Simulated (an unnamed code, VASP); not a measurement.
**One calculation of In3GaN4, two programs**

File INCAR:

```
SYSTEM = In3GaN4
PREC     = Accurate       ! precision mode
ENCUT    = 600            ! plane-wave cutoff, eV
EDIFF    = 1E-6           ! SCF threshold, eV
ISMEAR   = 0              ! smearing method
SIGMA    = 0.1            ! smearing width, eV
LREAL    = .FALSE.        ! projectors in reciprocal space
LASPH    = .TRUE.         ! aspherical terms in the spheres
NELM     = 200            ! most SCF steps
ALGO     = Normal         ! electronic algorithm
ISIF     = 2              ! what is computed and relaxed
LWAVE    = .FALSE.        ! write WAVECAR
LCHARG   = .TRUE.         ! write CHGCAR
ISPIN    = 2              ! spin polarisation
MAGMOM   = 0 0 0 0 1 1 1 1 ! initial moments
LORBIT   = 11             ! projections on sites
GGA      = PS             ! functional
LELF     = .TRUE.         ! ELF
LVHAR    = .TRUE.       
NBANDS   = 50             ! bands
GGA_COMPAT= .FALSE.
```

KPOINTS

```
regular mesh
0
G
  6 6 2
  0 0 0
```

Contents of POSCAR:

```
In3GaN4
1.0
    3.4928801625      0.0000000000      0.0000000000
   -1.7464400812      3.0249229531      0.0000000000
    0.0000000000      0.0000000000     11.3548610000
In Ga N
3 1 4
Direct
    0.0000000000      0.0000000000      0.7495550000
    0.3333333300      0.6666666700      0.0084400000
    0.3333333300      0.6666666700      0.4905240000
    0.0000000000      0.0000000000      0.2467410000
    0.0000000000      0.0000000000      0.0747180000
    0.0000000000      0.0000000000      0.5581000000
    0.3333333300      0.6666666700      0.2964120000
    0.3333333300      0.6666666700      0.8163080000
```

Input for the unnamed code:

```yaml
crystal:
  lattice:
    - [3.4928801625, 0.0, 0.0]
    - [-1.7464400812, 3.0249229531, 0.0]
    - [0.0, 0.0, 11.354861]
  atoms:
    - { symbol: In, position: [0.0, 0.0, 0.749555] }
    - { symbol: In, position: [0.33333333, 0.66666667, 0.00844] }
    - { symbol: In, position: [0.33333333, 0.66666667, 0.490524] }
    - { symbol: Ga, position: [0.0, 0.0, 0.246741] }
    - { symbol: "N", position: [0.0, 0.0, 0.074718], spin: 1.0 }
    - { symbol: "N", position: [0.0, 0.0, 0.5581], spin: 1.0 }
    - { symbol: "N", position: [0.33333333, 0.66666667, 0.296412], spin: 1.0 }
    - { symbol: "N", position: [0.33333333, 0.66666667, 0.816308], spin: 1.0 }
basis:
  ecutwfc: 420
kpoints:
  mp_grid: { grid: [6, 6, 2] }
hamiltonian:
  xc: pbesol
scf:
  occupations: { method: gaussian, width: 0.1 }
  lower_state_search: "off"
output:
  forces: true
  stress: true
  eigenvalues: true
  populations: true
magnetization:
  spin_polarized: true
```

Alike in both runs: task single point; functional PBEsol; k mesh 6 × 6 × 2; occupations gaussian, width 0.1 eV; collinear spin.

```csv
,VASP,unnamed code
version,VASP 6.6.1,unnamed code
potentials or method,"VASP PAW PBE potentials, release 64 (In_d, Ga_d, N)","scalar-relativistic, plane waves, PAW"
plane-wave cutoff (eV),600,420
valence electrons in the cell,72,72
```

VASP gave:

| Quantity | Value |
| --- | --- |
| gap on the k mesh at the Fermi level (eV) | none |
| pressure (GPa) | -4.8 |
| traceless stress, the component that is largest in VASP (GPa) | 0.09 |
| rms of the force components (eV/Å) | 0.024 |
| net moment per atom (μB) | 0.00 |

Q: Estimate the unnamed code's values.

A: gap on the k mesh at the Fermi level (eV): none; pressure (GPa): -4.9; traceless stress, the component that is largest in VASP (GPa): 0.12; rms of the force components (eV/Å): 0.022; net moment per atom (μB): 0.00.

VASP's potentials were made for PBE, not for PBEsol. Atom by atom the forces differ by 0.007 eV/Å (rms over components). A gap of «none» marks a metal or a gap that the smearing closes. With one functional, cell and mesh, what is left measures potentials, basis and numerics. The unnamed code's warnings: seeded moment not kept.

How long it took:

|  | unnamed code | VASP |
| --- | --- | --- |
| wall time | 12 s | not given |
| run on | 2 threads | 1 core |
| processor | Arm Neoverse V2 | virtual AMD Turin |
| launch command | `dft run input.yaml --threads 2 --pin off --max-ram 5120MiB --backend cpu --events-out ev --progress --plain --runs-dir out` | `mpirun -np 1 vasp_std > vasp.out` |

Each time is that of a single run on a shared host, so it is rough. A run may also have computed things that aren't shown. The unnamed code was a development build.
